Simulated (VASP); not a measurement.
Input of a VASP 6.6.1 run:

INCAR

```
SYSTEM = Si12HCl
PREC = Accurate
ENCUT = 520
EDIFF = 1E-7
ISMEAR = 0
SIGMA = 0.03
LREAL = .False.
LASPH = .True.
NELM = 100
ALGO = Normal
ISIF = 2
LWAVE = .False.
LCHARG = .False.
LDIPOL = .True.
IDIPOL = 3
DIPOL = 0.5 0.5 0.493
GGA = PE
IBRION = 2
NSW = 80
EDIFFG = -0.005
```

KPOINTS

```
regular mesh
0
Gamma
  6 6 1
  0 0 0
```

File POSCAR:

```
Si12HCl
1.0
    3.8678033800      0.0000000000      0.0000000000
   -1.9339016900      3.3496159900      0.0000000000
    0.0000000000      0.0000000000     35.1297532500
Si H Cl
12 1 1
Selective dynamics
Direct
    0.0000000000      0.0000000000      0.7281506700  T T T
    0.3333333300      0.6666666700      0.7056765000  T T T
    0.3333333300      0.6666666700      0.6382539900  T T T
    0.6666666700      0.3333333300      0.6157798100  T T T
    0.6666666700      0.3333333300      0.5483573000  T T T
    0.0000000000      0.0000000000      0.5258831300  T T T
    0.0000000000      0.0000000000      0.4584606200  T T T
    0.3333333300      0.6666666700      0.4359864500  T T T
    0.3333333300      0.6666666700      0.3685639400  T T T
    0.6666666700      0.3333333300      0.3460897700  T T T
    0.6666666700      0.3333333300      0.2786672600  F F F
    0.0000000000      0.0000000000      0.2561930900  F F F
    0.0000000000      0.0000000000      0.2134942400  F F F
    0.0000000000      0.0000000000      0.7865057600  T T T
```

Potentials or basis: VASP PAW PBE potentials, release 64 (Si, H, Cl).

Launch:

```sh
$ cat potpaw_PBE.64/Si/POTCAR potpaw_PBE.64/H/POTCAR potpaw_PBE.64/Cl/POTCAR > POTCAR
$ mpirun -np 1 vasp_std > vasp.out
```

Task: Predict the band gap on the k mesh.

Result: 0.83 eV (least direct gap 1.52 eV).

Task: Predict the energy gained by relaxing.

Result: 0.4 meV/atom.

Step by step:
| step | energy change (eV) | largest force on free atoms (eV/Å) | pressure (GPa) |
| --- | --- | --- | --- |
| 1 | 0.0000 | 0.5106 | 0.09 |
| 2 | -0.0022 | 0.3622 | -0.04 |
| 3 | -0.0056 | 0.0243 | 0.02 |
| 4 | -0.0056 | 0.0241 | 0.01 |
| 5 | -0.0057 | 0.0188 | 0.02 |
| 6 | -0.0057 | 0.0138 | 0.02 |
| 7 | -0.0057 | 0.0148 | 0.02 |
| 8 | -0.0057 | 0.0189 | 0.02 |
| 9 | -0.0057 | 0.0113 | 0.02 |
| 10 | -0.0057 | 0.0114 | 0.02 |
| 11 | -0.0058 | 0.0079 | 0.03 |
| 12 | -0.0058 | 0.0099 | 0.03 |
| 13 | -0.0058 | 0.0114 | 0.03 |
| 14 | -0.0058 | 0.0135 | 0.04 |
| 15 | -0.0058 | 0.0313 | 0.04 |
| 16 | -0.0058 | 0.0226 | 0.04 |
| 17 | -0.0058 | 0.0213 | 0.04 |
| 18 | -0.0058 | 0.0170 | 0.04 |
| 19 | -0.0059 | 0.0114 | 0.05 |
| 20 | -0.0059 | 0.0217 | 0.06 |
| 21 | -0.0059 | 0.0188 | 0.06 |
| 22 | -0.0060 | 0.0129 | 0.07 |
| 23 | -0.0060 | 0.0191 | 0.08 |
| 24 | -0.0060 | 0.0139 | 0.08 |
| 25 | -0.0060 | 0.0098 | 0.08 |
| 26 | -0.0060 | 0.0097 | 0.08 |
| 27 | -0.0060 | 0.0030 | 0.08 |

Time and hardware: the PBE relaxation behind this (14 atoms in its input) took 45 min on one MPI rank of Intel Xeon Platinum 8488C (Sapphire Rapids). The host was shared with other jobs.
